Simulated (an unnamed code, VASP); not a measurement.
## GeH4: VASP beside the unnamed code

```xyz
5
Lattice="12.0000 0.0000 0.0000 0.0000 12.5000 0.0000 0.0000 0.0000 13.0000" Properties=species:S:1:pos:R:3 pbc="T T T"
Ge    6.0000    6.2500    6.5000
H     6.8833    7.1333    7.3833
H     6.8833    5.3667    5.6167
H     5.1167    7.1333    5.6167
H     5.1167    5.3667    7.3833
```

Alike in both runs: task relaxation of the atoms; functional LDA; k mesh 1 × 1 × 1; occupations gaussian, width 0.05 eV; no spin polarisation.

|  | VASP | unnamed code |
| --- | --- | --- |
| version | VASP 6.6.1 | unnamed code |
| potentials or method | VASP PAW LDA potentials, release 64 (Ge_d, H) | scalar-relativistic, plane waves, PAW |
| plane-wave cutoff (eV) | 450 | 420 |
| valence electrons in the cell | 18 | 18 |

|  | VASP | unnamed code | unnamed code less VASP |
| --- | --- | --- | --- |
| gap on the k mesh at the Fermi level, each at its own relaxed structure (eV) | 7.50 | 7.50 | -0.001 |

LDA's correlation is that of Perdew and Zunger in VASP and of Perdew and Wang (1992) in the unnamed code.

How long it took:

- unnamed code: 2.3 s of wall time on 6 threads of an Intel Xeon 6975P-C (Granite Rapids), started by `dft run input.yaml --threads 6 --pin off --max-ram 12288MiB --backend cpu --events-out ev --progress --plain --runs-dir out`.

Each run was timed once on a shared host, so it is rough. The unnamed code's time covers its whole relaxation, of 3 steps. The unnamed code was a development build. These times show the scale of the cost.
